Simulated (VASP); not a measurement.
# In2O (antifluorite type) (Fm-3m) in VASP: single point with PBE

Aim: the single point of In2O (antifluorite type) with PBE.

Everything below comes from runs of VASP 6.6.1. Logs are shortened: lines on timing, memory, paths and dates and some standing lists are left out, and cuts for length are marked.

### 1 The cell of the first run

Symmetry: Fm-3m, No. 225, cubic system. The conventional cell has a = 6.537 Å, b = 6.537 Å, c = 6.537 Å, α = 90.00°, β = 90.00°, γ = 90.00°. Within 3.7 Å of In (site symmetry -43m) lie 4 O at 2.83 Å and 6 In at 3.27 Å. O (site symmetry m-3m) has 8 In at 2.83 Å within 3.7 Å.

### 2 Single point, PBE

INCAR reads:

```
  ALGO = Normal
  EDIFF = 1E-6
  ENCUT = 520
  GGA = PE
  ISIF = 2
  ISMEAR = -1
  LASPH = True
  LCHARG = False
  LREAL = False
  LWAVE = False
  NBANDS = 23
  NELM = 80
  PREC = Accurate
  SIGMA = 0.06122561905347299
```

KPOINTS reads:

```
k-points
0
Gamma
  29 29 29
```

POSCAR reads:

```
In2O
1.0
    0.0000000000      3.2687405474      3.2687405474
    3.2687405474      0.0000000000      3.2687405474
    3.2687405474      3.2687405474      0.0000000000
In O
2 1
Direct
    0.2500000000      0.2500000000      0.2500000000
    0.7500000000      0.7500000000      0.7500000000
    0.0000000000      0.0000000000      0.0000000000
```

Potentials or basis: VASP PAW PBE potentials, release 64 (In_d, O).

Started as:

```console
$ cat potpaw_PBE.64/In_d/POTCAR potpaw_PBE.64/O/POTCAR > POTCAR
$ mpirun -np 1 vasp_std > vasp.out
```

OUTCAR:

```text
EDIFF = 1E-6
   ENCUT = 520
   GGA = PE
   ISIF = 2
   ISMEAR = -1
   LASPH = True
   LREAL = False
   NELM = 80
   PREC = Accurate

 ion  position               nearest neighbor table
   1  0.250  0.250  0.250-   3 2.83   3 2.83   3 2.83   3 2.83   2 3.27   2 3.27   2 3.27   2 3.27
                             2 3.27   2 3.27
   2  0.750  0.750  0.750-   3 2.83   3 2.83   3 2.83   3 2.83   1 3.27   1 3.27   1 3.27   1 3.27
                             1 3.27   1 3.27
   3  0.000  0.000  0.000-   2 2.83   2 2.83   2 2.83   1 2.83   2 2.83   1 2.83   1 2.83   1 2.83

  LATTYP: Found a face centered cubic cell.
 ALAT       =     6.5374810948

  Lattice vectors:

 A1 = (   0.0000000000,   3.2687405474,   3.2687405474)
 A2 = (   3.2687405474,   0.0000000000,   3.2687405474)
 A3 = (   3.2687405474,   3.2687405474,   0.0000000000)

Analysis of symmetry for initial positions (statically):
=====================================================================
 Subroutine PRICEL returns:
 Original cell was already a primitive cell.

 Routine SETGRP: Setting up the symmetry group for a
 face centered cubic supercell.

 Subroutine GETGRP returns: Found 48 space group operations
 (whereof 48 operations were pure point group operations)
 out of a pool of 48 trial point group operations.

The static configuration has the point symmetry O_h .

Analysis of symmetry for dynamics (positions and initial velocities):
=====================================================================
 Subroutine PRICEL returns:
 Original cell was already a primitive cell.

 Routine SETGRP: Setting up the symmetry group for a
 face centered cubic supercell.

 Subroutine GETGRP returns: Found 48 space group operations
 (whereof 48 operations were pure point group operations)
 out of a pool of 48 trial point group operations.

The dynamic configuration has the point symmetry O_h .

 Subroutine INISYM returns: Found 48 space group operations
 (whereof 48 operations are pure point group operations),
 and found     1 'primitive' translations

----------------------------------------------------------------------------------------

                                     Primitive cell

  volume of cell :      69.8508

  direct lattice vectors                    reciprocal lattice vectors
     0.000000000  3.268740547  3.268740547    -0.152964113  0.152964113  0.152964113
     3.268740547  0.000000000  3.268740547     0.152964113 -0.152964113  0.152964113
     3.268740547  3.268740547  0.000000000     0.152964113  0.152964113 -0.152964113

  length of vectors
     4.622697214  4.622697214  4.622697214     0.264941616  0.264941616  0.264941616

  position of ions in fractional coordinates (direct lattice)
     0.250000000  0.250000000  0.250000000
     0.750000000  0.750000000  0.750000000
     0.000000000  0.000000000  0.000000000

  ion indices of the primitive-cell ions
   primitive index   ion index
                 1           1
                 2           2
                 3           3

----------------------------------------------------------------------------------------

 KPOINTS: k-points

Automatic generation of k-mesh.
 Grid dimensions read from file:
 generate k-points for:   29   29   29

 Generating k-lattice:

  Cartesian coordinates                     Fractional coordinates (reciprocal lattice)
    -0.005274625  0.005274625  0.005274625     0.034482759  0.000000000  0.000000000
     0.005274625 -0.005274625  0.005274625     0.000000000  0.034482759  0.000000000
     0.005274625  0.005274625 -0.005274625     0.000000000  0.000000000  0.034482759

  Length of vectors
     0.009135918  0.009135918  0.009135918

  Shift w.r.t. Gamma in fractional coordinates (k-lattice)
     0.000000000  0.000000000  0.000000000

 Subroutine IBZKPT returns following result:
 ===========================================

 Found    680 irreducible k-points:

 Following reciprocal coordinates:
            Coordinates               Weight
  0.000000  0.000000  0.000000      1.000000
  0.034483  0.000000  0.000000      8.000000
  0.068966  0.000000  0.000000      8.000000
  0.103448  0.000000  0.000000      8.000000
  0.137931  0.000000  0.000000      8.000000
  0.172414  0.000000  0.000000      8.000000
[... 16 lines left out ...]
  0.275862  0.034483  0.000000     24.000000
  0.310345  0.034483  0.000000     24.000000
 [... further k-points ...]
   k-points           NKPTS =    680   k-points in BZ     NKDIM =    680   number of bands    NBANDS=     23
   number of dos      NEDOS =    301   number of ions     NIONS =      3
   total plane-waves  NPLWV =  46656
   dimension x,y,z NGX =    36 NGY =   36 NGZ =   36
   dimension x,y,z NGXF=    72 NGYF=   72 NGZF=   72
   ions per type =               2   1
   NGX,Y,Z   is equivalent  to a cutoff of  12.95, 12.95, 12.95 a.u.
   NGXF,Y,Z  is equivalent  to a cutoff of  25.89, 25.89, 25.89 a.u.
 SYSTEM =  unknown system
   PREC   = accura    normal or accurate (medium, high low for compatibility)
   ISTART =      0    job   : 0-new  1-cont  2-samecut
   ICHARG =      2    charge: 1-file 2-atom 10-const
   ISPIN  =      1    spin polarized calculation?
   LNONCOLLINEAR =      F non collinear calculations
   LSORBIT =      F    spin-orbit coupling
   LASPH  =      T    aspherical Exc in radial PAW
   ENCUT  =  520.0 eV  38.22 Ry    6.18 a.u.   8.60  8.60  8.60*2*pi/ulx,y,z
   NELM   =     80;   NELMIN=  2; NELMDL= -5     # of ELM steps
   EDIFF  = 0.1E-05   stopping-criterion for ELM
   LREAL  =      F    real-space projection
   EDIFFG = 0.1E-04   stopping-criterion for IOM
   NSW    =      0    number of steps for IOM
   IBRION =     -1    ionic relax: 0-MD 1-quasi-New 2-CG
   NFREE  =      0    steps in history (QN), initial steepest desc. (CG)
   ISIF   =      2    stress and relaxation
   ISYM   =      2    0-nonsym 1-usesym 2-fastsym
   POTIM  = 0.5000    time-step for ionic-motion
   TEBEG  =    0.0;   TEEND  =   0.0 temperature during run
   PSTRESS=    0.0 pullay stress
   NELECT =      32.0000    total number of electrons
   NUPDOWN=      -1.0000    fix difference up-down
   EMIN   =  10.00;   EMAX   =-10.00  energy-range for DOS
   EFERMI =   0.00;   METHOD = LEGACY
   ISMEAR =    -1;   SIGMA  =   0.06  broadening in eV -4-tet -1-fermi 0-gaus
   EFERMI_NEDOS =   21; number of points for ismear=-14 and -15
   IALGO  =     38    algorithm
   IMIX   =      4    mixing-type and parameters
     AMIX     =   0.40;   BMIX     =  1.00
     AMIX_MAG =   1.60;   BMIX_MAG =  1.00
  volume/ion in A,a.u.               =      23.28       157.13
  Fermi-wavevector in a.u.,A,eV,Ry     =   1.262024  2.384880 21.670071  1.592705
  Thomas-Fermi vector in A             =   2.395454
   LORBIT       =      0    0 simple, 1 ext, 2 COOP (PROOUT), +10 PAW based schemes
   GGA     = PE    functional components
   LHFCALC =     F    Hartree Fock is set to
   AEXX    =    0.0000 exact exchange contribution
   IVDW    =     0    specifies the selected vdW correction
   LEPSILON=     F    determine dielectric tensor
   LRPA    =     F    only Hartree local field effects (RPA)
 non-spin polarized calculation
  energy-cutoff  :      520.00
  volume of cell :       69.85
 maximum number of plane-waves:      1901
   NGX = 17   NGY = 17   NGZ = 17

 number of electron      31.9999989 magnetization

 Free energy of the ion-electron system (eV)
  ---------------------------------------------------
  ext. energy  EPLUGINS =         0.00000000
  ---------------------------------------------------
  free energy    TOTEN  =       -10.58302506 eV

  energy without entropy =      -10.56892534  energy(sigma->0) =      -10.57597520

 E-fermi :   5.1073     XC(G=0):  -9.5412

 val. band max:        5.1035109248   @ k =   0.4828   0.0000   0.0000
 cond. band min:       5.1081013109   @ k =  -0.4483   0.4483   0.0000
 fundamental gap:      0.0045903862
 Fermi energy:         5.1072757821

 k-point     1 :       0.0000    0.0000    0.0000
  band No.  band energies     occupation
      1     -11.5297      2.00000
      2      -9.3700      2.00000
      3      -9.3700      2.00000
      4      -9.2094      2.00000
      5      -9.2094      2.00000
      6      -9.2094      2.00000
[... 15 lines left out ...]
     22      11.6542      0.00000
     23      13.8867      0.00000

 k-point     2 :       0.0345    0.0000    0.0000
  band No.  band energies     occupation
      1     -11.5294      2.00000
      2      -9.3686      2.00000
      3      -9.3686      2.00000
      4      -9.2085      2.00000
      5      -9.2085      2.00000
      6      -9.2073      2.00000
[... 15 lines left out ...]
     22      11.6098      0.00000
     23      13.9767      0.00000

 k-point     3 :       0.0690    0.0000    0.0000
  band No.  band energies     occupation
      1     -11.5284      2.00000
      2      -9.3642      2.00000
      3      -9.3642      2.00000
      4      -9.2057      2.00000
      5      -9.2057      2.00000
      6      -9.2012      2.00000
[... 15 lines left out ...]
     22      11.4880      0.00000
     23      14.2127      0.00000

 k-point     4 :       0.1034    0.0000    0.0000
  band No.  band energies     occupation
      1     -11.5268      2.00000
      2      -9.3569      2.00000
      3      -9.3569      2.00000
      4      -9.2012      2.00000
      5      -9.2012      2.00000
      6      -9.1913      2.00000
[... 15 lines left out ...]
     22      11.3232      0.00000
     23      14.5083      0.00000

 k-point     5 :       0.1379    0.0000    0.0000
  band No.  band energies     occupation
      1     -11.5249      2.00000
      2      -9.3468      2.00000
      3      -9.3468      2.00000
      4      -9.1950      2.00000
      5      -9.1950      2.00000
      6      -9.1782      2.00000
[... 15 lines left out ...]
     22      11.1977      0.00000
     23      14.7188      0.00000

 k-point     6 :       0.1724    0.0000    0.0000
  band No.  band energies     occupation
      1     -11.5225      2.00000
      2      -9.3339      2.00000
      3      -9.3339      2.00000
      4      -9.1873      2.00000
      5      -9.1873      2.00000
      6      -9.1625      2.00000
[... 15 lines left out ...]
     22      11.1299      0.00000
     23      14.7513      0.00000

 k-point     7 :       0.2069    0.0000    0.0000
  band No.  band energies     occupation
      1     -11.5201      2.00000
      2      -9.3184      2.00000
      3      -9.3184      2.00000
      4      -9.1780      2.00000
      5      -9.1780      2.00000
      6      -9.1451      2.00000
[... 353 lines left out ...]
     22      11.3612      0.00000
     23      14.5191      0.00000

 k-point    21 :       0.2069    0.0345    0.0000
  band No.  band energies     occupation
      1     -11.5207      2.00000
      2      -9.3323      2.00000
      3      -9.3133      2.00000
      4      -9.1834      2.00000
      5      -9.1768      2.00000
      6      -9.1504      2.00000
[... 15 lines left out ...]
     22      11.3094      0.00000
     23      14.5391      0.00000

 k-point    22 :       0.2414    0.0345    0.0000
  band No.  band energies     occupation
      1     -11.5181      2.00000
      2      -9.3167      2.00000
      3      -9.2948      2.00000
      4      -9.1739      2.00000
      5      -9.1663      2.00000
      6      -9.1326      2.00000
[... 15 lines left out ...]
     22      11.3142      0.00000
     23      14.5417      0.00000

 k-point    23 :       0.2759    0.0345    0.0000
  band No.  band energies     occupation
      1     -11.5154      2.00000
      2      -9.2985      2.00000
      3      -9.2741      2.00000
      4      -9.1632      2.00000
      5      -9.1547      2.00000
      6      -9.1151      2.00000
[... 15 lines left out ...]
     22      11.3445      0.00000
     23      14.5928      0.00000

 k-point    24 :       0.3103    0.0345    0.0000
  band No.  band energies     occupation
      1     -11.5128      2.00000
      2      -9.2781      2.00000
      3      -9.2513      2.00000
      4      -9.1514      2.00000
      5      -9.1421      2.00000
      6      -9.0994      2.00000
[... 15 lines left out ...]
     22      11.3558      0.00000
     23      14.7295      0.00000

 [... further k-points ...]

------------------------ aborting loop because EDIFF is reached ----------------------------------------

  FORCE on cell =-STRESS in cart. coord.  units (eV):
  Direction    XX          YY          ZZ          XY          YZ          ZX
  --------------------------------------------------------------------------------------
  -------------------------------------------------------------------------------------
  Total       -0.9728863     -0.9728863     -0.9728863     -0.0000000     -0.0000000      0.0000000
  in kB      -22.3152269    -22.3152269    -22.3152269     -0.0000000     -0.0000000      0.0000000
  external PRESSURE =     -22.3152269 kB  Pullay stress =       0.0000000 kB

 VOLUME and BASIS-vectors are now :
 -----------------------------------------------------------------------------
  energy-cutoff  :      520.00
  volume of cell :       69.85
      direct lattice vectors                 reciprocal lattice vectors
     0.000000000  3.268740547  3.268740547    -0.152964113  0.152964113  0.152964113
     3.268740547  0.000000000  3.268740547     0.152964113 -0.152964113  0.152964113
     3.268740547  3.268740547  0.000000000     0.152964113  0.152964113 -0.152964113

 POSITION                                       TOTAL-FORCE (eV/Angst)
 -----------------------------------------------------------------------------------
      1.63437      1.63437      1.63437        -0.000000     -0.000000     -0.000000
      4.90311      4.90311      4.90311         0.000000      0.000000      0.000000
      0.00000      0.00000      0.00000         0.000000      0.000000     -0.000000
 -----------------------------------------------------------------------------------
    total drift:                                0.000000      0.000000      0.000000

  FREE ENERGIE OF THE ION-ELECTRON SYSTEM (eV)
  ---------------------------------------------------
  free  energy   TOTEN  =       -10.5830250594 eV

  energy  without entropy=      -10.5689253398  energy(sigma->0) =      -10.57597520
```

It took 42 min on 1 thread of Intel Xeon 8259CL, shared host; peak memory 0.94 GiB.

Results:

```
Free energy            : -10.5830 eV
Pressure               : -2.2 GPa
Band gap on the k mesh : zero (bands 16 and 17 overlap by 1.34 eV)
```

Caveat: spin-orbit coupling is left out, which moves the levels of the heavy elements.
